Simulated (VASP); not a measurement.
The system is ZnSnN2.

```
CELL_PARAMETERS angstrom
3.48062 0.00000 0.00000
0.00000 3.48062 0.00000
0.00000 0.00000 9.03278
ATOMIC_POSITIONS crystal
Zn 0.50000 0.00000 0.90443
Zn 0.00000 0.50000 0.09557
N 0.50000 0.50000 0.00000
N 0.00000 0.00000 0.24326
N 0.50000 0.50000 0.50000
N 0.00000 0.00000 0.75674
Sn 0.50000 0.00000 0.35530
Sn 0.00000 0.50000 0.64470
```

Base run:

```yaml
Program: VASP 6.6.1
Functional: r2SCAN
Potentials_or_basis: VASP PAW PBE potentials, release 64 (Zn, N, Sn_d)
Cutoff: 520 eV
k_mesh: 8 × 8 × 4
Occupations: fermi-dirac, width 0.02 eV
Spin: no spin polarisation
```

Its results: band gap on the k mesh zero (bands 36 and 37 overlap by 0.12 eV); pressure 0.6 GPa; largest force 0.014 eV/Å.

Q: The run is repeated on the same cell with these changes: functional from r2SCAN to PBE; further incar settings from ALGO = Normal; EDIFF = 1e-06; NBANDS = 46 to ALGO = Normal; EDIFF = 1e-07; NBANDS = 46. What comes out?

A: Band gap on the k mesh zero (bands 36 and 37 overlap by 0.09 eV); pressure 5.0 GPa; largest force 0.249 eV/Å.

Caveats: semilocal functionals underestimate gaps, and a narrow one can read as zero; spin-orbit coupling is left out, which moves the levels of the heavy elements; the PAW data sets were made with another functional, which shifts forces and pressure a little (at least some runs); the cell stands under pressure (at least some runs).

Wall-clock times with 8 atoms in the input: PBE single point, 3.8 min; r2SCAN single point, 11 min. They ran on one MPI rank of Intel Xeon 8481C. Launch command: `mpirun -np 1 vasp_std > vasp.out`. Each time covers all that its run computed. The hosts were shared with other jobs, which can slow a run.
